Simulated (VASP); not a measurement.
TbGa2O3:

```
Tb Ga O
1.0
     3.76156    0.00000    0.00000
     0.00000    3.76156    0.00000
     0.00000    0.00000    6.28647
Tb Ga O
1 2 3
Direct
  0.50000 0.50000 0.50000
  0.50000 0.50000 0.00000
  0.00000 0.00000 0.00000
  0.00000 0.00000 0.50000
  0.50000 0.00000 0.00000
  0.00000 0.50000 0.00000
```

The cell was built from a structure type or drawn by symmetry, and may not be a known phase.

```yaml
Program: VASP 6.6.1
Task: relaxation of cell and atoms
Functional: PBE
Potentials_or_basis: VASP PAW PBE potentials, release 64 (Tb_3, Ga_d, O), 4f in core
Cutoff: 600 eV
k_mesh: 4 × 4 × 3
Occupations: gaussian, width 0.2 eV
Spin: no spin polarisation
```

At the start: pressure 19.6 GPa; volume 14.82 Å³/atom.

How do energy, volume and symmetry change on relaxing?

Over 10 steps the energy falls by 187.1 meV/atom and the volume is 15.96 Å³/atom (+7.7 %); space group P4/mmm (No. 123, to 0.1 Å) before and after.

Step by step:
```
step  energy change (eV)  largest force (eV/Å)  pressure (GPa)  volume (Å³)
   1              0.0000                0.0000           19.60        88.95
   2             -0.4923                0.0000          -10.38       113.83
   3             -1.0247                0.0000           -1.40       102.00
   4             -1.0248                0.0000           -1.11       101.73
   5             -1.0596                0.0000           -0.87       100.29
   6             -1.1168                0.0000            0.11        96.58
   7             -1.1206                0.0000            0.78        94.84
   8             -1.1214                0.0000            0.58        95.35
   9             -1.1206                0.0000           -0.72        96.32
  10             -1.1228                0.0000            0.00        95.77
```

Final structure:
```xyz
6
Lattice="4.0539 0.0000 0.0000 0.0000 4.0539 0.0000 0.0000 0.0000 5.8274" Properties=species:S:1:pos:R:3 pbc="T T T"
Tb    2.0269    2.0269    2.9137
Ga    2.0269    2.0269    0.0000
Ga    0.0000    0.0000    0.0000
O     0.0000    0.0000    2.9137
O     2.0269    0.0000    0.0000
O     0.0000    2.0269    0.0000
```

Caveat: the k points lie up to 0.39 Å⁻¹ apart in the final cell, too coarse for converged energies and pressures of a metal; an odd number of electrons without spin polarisation forces a metal; a magnetic or distorted state may lie lower; the run has no spin polarisation.

Cost: the PBE cell relaxation behind this (6 atoms in its input) took 3.6 min of wall time on one MPI rank of Intel Xeon 6975P-C (Granite Rapids). Command: `mpirun -np 1 vasp_std > vasp.out`. The host was shared, so the time is rough.
